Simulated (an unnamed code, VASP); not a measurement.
## ZrH2: VASP beside the unnamed code

```xyz
3
Lattice="-0.0091 2.3863 2.4276 2.3380 0.0316 2.3869 2.3822 2.3899 -0.0126" Properties=species:S:1:pos:R:3 pbc="T T T"
Zr    4.6727    2.4129    2.3939
H     3.5321    3.6330    3.6072
H     1.1629    1.1687    1.2254
```

Alike in both runs: task single point; functional PBEsol; k mesh 7 × 7 × 7; no spin polarisation.

|  | VASP | unnamed code |
| --- | --- | --- |
| version | VASP 6.6.1 | unnamed code |
| potentials or method | VASP PAW PBE potentials, release 64 (Zr_sv, H), cutoff 520 eV | plane waves, PAW |
| occupations | methfessel-paxton of order 1, width 0.1 eV | cold, width 0.1 eV |
| valence electrons in the cell | 14 | 14 |

```csv
,VASP,unnamed code,unnamed code less VASP
pressure (GPa),0.0,0.0,-0.05
"traceless stress, the component that is largest in VASP (GPa)",1.99,1.95,-0.035
rms of the force components (eV/Å),0.199,0.198,-0.0009
```

VASP's potentials were made for PBE, not for PBEsol. Atom by atom the forces differ by 0.002 eV/Å (rms over components). The unnamed code's warnings: stress scf threshold loose.
